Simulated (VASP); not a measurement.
Input of a VASP 6.6.1 run:

Contents of INCAR:

```
PREC = Accurate
ENCUT = 500
EDIFF = 1E-6
ISMEAR = 1
SIGMA = 0.1
LREAL = F
LASPH = T
NELM = 120
ALGO = Normal
ISIF = 2
LWAVE = F
LCHARG = F
NBANDS = 10
GGA_COMPAT = F
```

File KPOINTS:

```
Automatic mesh
0
Gamma
  6 6 6
```

File POSCAR:

```
K
1.0
    4.3092560000      0.0000000000      0.0000000000
    0.0000000000      4.3092560000      0.0000000000
    0.0000000000      0.0000000000      4.3092560000
K
1
Direct
    0.5000000000      0.5000000000      0.5000000000
```

Potentials or basis: VASP PAW LDA potentials, release 64 (K_sv).

Launch:

```sh
$ cat potpaw_LDA.64/K_sv/POTCAR > POTCAR
$ mpirun -np 1 vasp_std > vasp.out
```

(1) What does it give for the band gap on the k mesh?

(2) Predict the pressure.

## Answers

(1) zero (an odd number of electrons rules out a gap without spin polarisation).

(2) -0.4 GPa.

The LDA single point behind this took 12 s on one MPI rank of Intel Xeon 8259CL. The host was shared, so the time is rough.
